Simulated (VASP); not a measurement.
# GaAs (Imm2) in VASP: single point with r2SCAN

Aim: the single point of GaAs with r2SCAN.

Program: VASP 6.6.1. These are calculated values, not measurements. Logs are shortened: lines on timing, memory, paths and dates and some standing lists are left out, and cuts for length are marked.

### Step 1. The cell of the first run

Symmetry: Imm2, No. 44, orthorhombic system. Conventional cell: a = 3.967 Å, b = 4.028 Å, c = 5.610 Å, α = 90.00°, β = 90.00°, γ = 90.00°. Within 3.2 Å of Ga (site symmetry mm2) lie 4 As at 2.44 to 2.45 Å. As (site symmetry mm2) has 4 Ga at 2.44 to 2.45 Å within 3.2 Å.

### Step 2. Single point, r2SCAN, non-collinear spin, zero start, spin-orbit coupling

The input, POSCAR:

```
GaAs
1.0
    0.0218077524      2.8266787920      2.8048710396
    2.8266787920      0.0218077524      2.8048710396
    2.8484865444      2.8484865444      0.0000000000
Ga As
1 1
Direct
    0.0010704227      0.0010704227     -0.0010704227
    0.2489295773      0.2489295773      0.2510704227
```

The input, INCAR.step1:

```
SYSTEM = GaAs
PREC = Accurate
ENCUT = 550
ISMEAR = 0
SIGMA = 0.01
LREAL = .FALSE.
LASPH = .TRUE.
NELM = 200
MAGMOM = 0 0 0 0 0 0
LSORBIT = .TRUE.
GGA_COMPAT = .FALSE.
NBANDS = 30
GGA = PE
ALGO = Normal
EDIFF = 1E-5
LWAVE = .TRUE.
LCHARG = .FALSE.
```

The input, INCAR.step2:

```
SYSTEM = GaAs
PREC = Accurate
ENCUT = 550
EDIFF = 1E-6
ISMEAR = 0
SIGMA = 0.01
LREAL = .FALSE.
LASPH = .TRUE.
NELM = 200
ALGO = Normal
ISIF = 2
LWAVE = .FALSE.
LCHARG = .FALSE.
MAGMOM = 0 0 0 0 0 0
LORBIT = 11
LSORBIT = .TRUE.
GGA_COMPAT = .FALSE.
LORBMOM = .TRUE.
METAGGA = R2SCAN
LMIXTAU = .TRUE.
NBANDS = 30
ISTART = 1
```

The input, KPOINTS:

```
Automatic mesh
0
G
  8 8 8
  0 0 0
```

Potentials or basis: VASP PAW PBE potentials, release 64 (Ga_d, As).

On the command line:

```bash
$ cat potpaw_PBE.64/Ga_d/POTCAR potpaw_PBE.64/As/POTCAR > POTCAR
$ cp INCAR.step1 INCAR
$ mpirun -np 1 vasp_ncl > vasp.out
$ cp INCAR.step2 INCAR
$ mpirun -np 1 vasp_ncl > vasp.out
```

OUTCAR:

```text
SYSTEM = GaAs
   PREC = Accurate
   ENCUT = 550
   EDIFF = 1E-6
   ISMEAR = 0
   LREAL = .FALSE.
   LASPH = .TRUE.
   NELM = 200
   ISIF = 2
   LORBIT = 11
   LSORBIT = .TRUE.
   METAGGA = R2SCAN
   ISTART = 1

 ion  position               nearest neighbor table
   1  0.001  0.001  0.999-   2 2.44   2 2.44   2 2.45   2 2.45
   2  0.249  0.249  0.251-   1 2.44   1 2.44   1 2.45   1 2.45

  LATTYP: Found a body centered orthorhombic cell.
 ALAT       =     3.9666866649
 B/A-ratio  =     1.0155499145
 C/A-ratio  =     1.4142135624

  Lattice vectors:

 A1 = (   2.8266787920,   0.0218077524,  -2.8048710396)
 A2 = (  -2.8266787920,  -0.0218077524,  -2.8048710396)
 A3 = (   0.0218077524,   2.8266787920,   2.8048710396)

Analysis of symmetry for initial positions (statically):
=====================================================================
 Subroutine PRICEL returns:
 Original cell was already a primitive cell.

 Routine SETGRP: Setting up the symmetry group for a
 body centered orthorhombic supercell.

 Subroutine GETGRP returns: Found  4 space group operations
 (whereof  4 operations were pure point group operations)
 out of a pool of  8 trial point group operations.

The static configuration has the point symmetry C_2v.

Analysis of symmetry for dynamics (positions and initial velocities):
=====================================================================
 Subroutine PRICEL returns:
 Original cell was already a primitive cell.

 Routine SETGRP: Setting up the symmetry group for a
 body centered orthorhombic supercell.

 Subroutine GETGRP returns: Found  4 space group operations
 (whereof  4 operations were pure point group operations)
 out of a pool of  8 trial point group operations.

The dynamic configuration has the point symmetry C_2v.

Analysis of structural, dynamic, and magnetic symmetry:
=====================================================================
 Subroutine PRICEL returns:
 Original cell was already a primitive cell.

 Routine SETGRP: Setting up the symmetry group for a
 body centered orthorhombic supercell.

 Subroutine GETGRP returns: Found  4 space group operations
 (whereof  4 operations were pure point group operations)
 out of a pool of  8 trial point group operations.

The overall configuration has the point symmetry C_2v.

 Subroutine INISYM returns: Found  4 space group operations
 (whereof  4 operations are pure point group operations),
 and found     1 'primitive' translations

----------------------------------------------------------------------------------------

                                     Primitive cell

  volume of cell :      44.8198

  direct lattice vectors                    reciprocal lattice vectors
     0.021807752  2.826678792  2.804871040    -0.178261315  0.178261315  0.178261315
     2.826678792  0.021807752  2.804871040     0.178261315 -0.178261315  0.178261315
     2.848486544  2.848486544  0.000000000     0.175531810  0.175531810 -0.178261315

  length of vectors
     3.982196645  3.982196645  4.028368303     0.308757655  0.308757655  0.305614020

  position of ions in fractional coordinates (direct lattice)
     0.001070423  0.001070423  0.998929577
     0.248929577  0.248929577  0.251070423

  ion indices of the primitive-cell ions
   primitive index   ion index
                 1           1
                 2           2

----------------------------------------------------------------------------------------

 KPOINTS: Automatic mesh

Automatic generation of k-mesh.
 Grid dimensions read from file:
 generate k-points for:    8    8    8

 Generating k-lattice:

  Cartesian coordinates                     Fractional coordinates (reciprocal lattice)
    -0.022282664  0.022282664  0.022282664     0.125000000  0.000000000  0.000000000
     0.022282664 -0.022282664  0.022282664     0.000000000  0.125000000  0.000000000
     0.021941476  0.021941476 -0.022282664     0.000000000  0.000000000  0.125000000

[... 96 lines left out ...]

 Free energy of the ion-electron system (eV)
  ---------------------------------------------------
  ext. energy  EPLUGINS =         0.00000000
  ---------------------------------------------------
  free energy    TOTEN  =       -27.06499248 eV

  energy without entropy =      -27.06499248  energy(sigma->0) =      -27.06499248

 E-fermi :   3.9782     XC(G=0): -10.2938

 val. band max:        3.9025508602   @ k =   0.0000   0.0000   0.0000
 cond. band min:       4.8098980844   @ k =   0.0000   0.0000   0.0000
 fundamental gap:      0.9073472241
 Fermi energy:         3.9781811499

 k-point     1 :       0.0000    0.0000    0.0000
  band No.  band energies     occupation
      1     -11.7383      1.00000
      2     -11.7383      1.00000
      3     -11.7369      1.00000
      4     -11.7369      1.00000
      5     -11.3136      1.00000
      6     -11.3136      1.00000
[... 781 lines left out ...]
     29      16.1798      0.00000
     30      16.1803      0.00000

 [... further k-points ...]

------------------------ aborting loop because EDIFF is reached ----------------------------------------

  FORCE on cell =-STRESS in cart. coord.  units (eV):
  Direction    XX          YY          ZZ          XY          YZ          ZX
  --------------------------------------------------------------------------------------
  -------------------------------------------------------------------------------------
  Total        0.2910091      0.2910091      0.4260382     -0.2658764      0.0000000      0.0000000
  in kB       10.4027258     10.4027258     15.2296242     -9.5043054      0.0000000      0.0000000
  external PRESSURE =      12.0116920 kB  Pullay stress =       0.0000000 kB

 VOLUME and BASIS-vectors are now :
 -----------------------------------------------------------------------------
  energy-cutoff  :      550.00
  volume of cell :       44.82
      direct lattice vectors                 reciprocal lattice vectors
     0.021807752  2.826678792  2.804871040    -0.178261315  0.178261315  0.178261315
     2.826678792  0.021807752  2.804871040     0.178261315 -0.178261315  0.178261315
     2.848486544  2.848486544  0.000000000     0.175531810  0.175531810 -0.178261315

 POSITION                                       TOTAL-FORCE (eV/Angst)
 -----------------------------------------------------------------------------------
      2.84849      2.84849      0.00600         0.000000      0.000000     -0.000154
      1.42424      1.42424      1.39643        -0.000000     -0.000000      0.000154
 -----------------------------------------------------------------------------------
    total drift:                                0.000098      0.000098      0.001786

  FREE ENERGIE OF THE ION-ELECTRON SYSTEM (eV)
  ---------------------------------------------------
  free  energy   TOTEN  =       -27.0649924800 eV

  energy  without entropy=      -27.0649924800  energy(sigma->0) =      -27.06499248

 orbital moment (x)

 # of ion     p       d       tot
 ----------------------------------------
  1        -0.000  -0.000  -0.000
  2        -0.000  -0.000  -0.000
 ----------------------------------------
           -0.000  -0.000  -0.000

 orbital moment (y)

 # of ion     p       d       tot
 ----------------------------------------
  1         0.000   0.000   0.000
  2        -0.000  -0.000  -0.000
 ----------------------------------------
           -0.000   0.000  -0.000

 orbital moment (z)

 # of ion     p       d       tot
 ----------------------------------------
  1         0.000   0.000   0.000
  2         0.000   0.000   0.000
 ----------------------------------------
            0.000   0.000   0.000

 Spin-Orbit-Coupling matrix elements

 Ion:    1  E_soc:     -0.0114761
 l=   1
     0.0000000    -0.0011055    -0.0011046
    -0.0011055     0.0000000    -0.0011055
    -0.0011046    -0.0011055     0.0000000
 l=   2
     0.0000000    -0.0001615     0.0000000    -0.0001615    -0.0006458
    -0.0001615     0.0000000    -0.0004844    -0.0001615    -0.0001615
     0.0000000    -0.0004844     0.0000000    -0.0004844     0.0000000
    -0.0001615    -0.0001615    -0.0004844     0.0000000    -0.0001615
    -0.0006458    -0.0001615     0.0000000    -0.0001615     0.0000000
 l=   3
     0.0000000     0.0000000     0.0000000     0.0000000     0.0000000     0.0000000     0.0000000
     0.0000000     0.0000000     0.0000000     0.0000000     0.0000000     0.0000000     0.0000000
     0.0000000     0.0000000     0.0000000     0.0000000     0.0000000     0.0000000     0.0000000
     0.0000000     0.0000000     0.0000000     0.0000000     0.0000000     0.0000000     0.0000000
     0.0000000     0.0000000     0.0000000     0.0000000     0.0000000     0.0000000     0.0000000
     0.0000000     0.0000000     0.0000000     0.0000000     0.0000000     0.0000000     0.0000000
     0.0000000     0.0000000     0.0000000     0.0000000     0.0000000     0.0000000     0.0000000

 Ion:    2  E_soc:     -0.0227149
 l=   1
     0.0000000    -0.0037814    -0.0037715
    -0.0037814     0.0000000    -0.0037814
    -0.0037715    -0.0037814     0.0000000
 l=   2
     0.0000000    -0.0000039     0.0000000    -0.0000039    -0.0000038
    -0.0000039     0.0000000    -0.0000029    -0.0000038    -0.0000010
     0.0000000    -0.0000029     0.0000000    -0.0000029     0.0000000
    -0.0000039    -0.0000038    -0.0000029     0.0000000    -0.0000010
    -0.0000038    -0.0000010     0.0000000    -0.0000010     0.0000000
 l=   3
     0.0000000     0.0000000     0.0000000     0.0000000     0.0000000     0.0000000     0.0000000
     0.0000000     0.0000000     0.0000000     0.0000000     0.0000000     0.0000000     0.0000000
     0.0000000     0.0000000     0.0000000     0.0000000     0.0000000     0.0000000     0.0000000
     0.0000000     0.0000000     0.0000000     0.0000000     0.0000000     0.0000000     0.0000000
     0.0000000     0.0000000     0.0000000     0.0000000     0.0000000     0.0000000     0.0000000
     0.0000000     0.0000000     0.0000000     0.0000000     0.0000000     0.0000000     0.0000000
     0.0000000     0.0000000     0.0000000     0.0000000     0.0000000     0.0000000     0.0000000

 total charge

# of ion       s       p       d       tot
------------------------------------------
    1        0.848   0.804  10.001  11.652
    2        1.203   1.646   0.033   2.882
--------------------------------------------------
tot          2.050   2.450  10.033  14.534

 magnetization (x)

# of ion       s       p       d       tot
------------------------------------------
    1        0.000   0.000   0.000   0.000
    2        0.000   0.000   0.000   0.000
--------------------------------------------------
tot          0.000   0.000   0.000   0.000

 magnetization (y)

# of ion       s       p       d       tot
------------------------------------------
    1       -0.000  -0.000   0.000  -0.000
    2        0.000   0.000   0.000   0.000
--------------------------------------------------
tot         -0.000  -0.000   0.000  -0.000

 magnetization (z)

# of ion       s       p       d       tot
------------------------------------------
    1        0.000   0.000   0.000   0.000
    2        0.000   0.000   0.000   0.000
--------------------------------------------------
tot          0.000   0.000   0.000   0.000
```

Wall time 22 min (1 thread of AMD EPYC 9R45 (Zen 5), shared host); peak memory 0.54 GiB.

Results:

* Free energy: -27.0650 eV
* Pressure: 1.2 GPa
* Net moment: 0.00 μB per cell
* Valence electrons inside the program's atomic spheres: Ga 11.65; As 2.88

Moments on the atoms (μB; x, y, z):
```
Ga  0.00 0.00 0.00
As  0.00 0.00 0.00
```

Caveat: the PAW data sets were made with another functional, which shifts forces and pressure a little.
